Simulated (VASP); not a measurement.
A run of VASP 6.6.1:

Contents of INCAR:

```
PREC     = Accurate       # precision mode
ENCUT    = 500            # plane-wave cutoff, eV
EDIFF    = 1E-6           # SCF threshold, eV
ISMEAR   = 0              # smearing method
SIGMA    = 0.02           # smearing width, eV
LREAL    = False          # projectors in reciprocal space
LASPH    = True           # aspherical terms in the spheres
NELM     = 120            # most SCF steps
ALGO     = Normal         # electronic algorithm
ISIF     = 2              # what is computed and relaxed
LWAVE    = False          # write WAVECAR
LCHARG   = False          # write CHGCAR
GGA      = PE             # functional
NBANDS   = 26             # bands
GGA_COMPAT= False
```

KPOINTS

```
regular mesh
0
Gamma
  9 9 4
```

The input POSCAR:

```
ZnS
1.0
    3.8540913567      0.0000000000      0.0000000000
   -1.9270456783      3.3377410234      0.0000000000
    0.0000000000      0.0000000000      6.2425029846
Zn S
2 2
Direct
    0.3333333333      0.6666666667     -0.0008252186
    0.6666666667      0.3333333333      0.4991747814
    0.3333333333      0.6666666667      0.3758252186
    0.6666666667      0.3333333333      0.8758252186
```

Potentials or basis: VASP PAW PBE potentials, release 64 (Zn, S).

The run is started by

```sh
$ cat potpaw_PBE.64/Zn/POTCAR potpaw_PBE.64/S/POTCAR > POTCAR
$ mpirun -np 1 vasp_std > vasp.out
```

Hardware: 1 thread of Intel Xeon 8481C, with other jobs on the host.

Question: Estimate the wall time of this run.

Answer: It took 62 s on 1 thread of Intel Xeon 8481C, on a shared host, peak memory 0.22 GiB. Counts: scf iterations 14, k points 36.
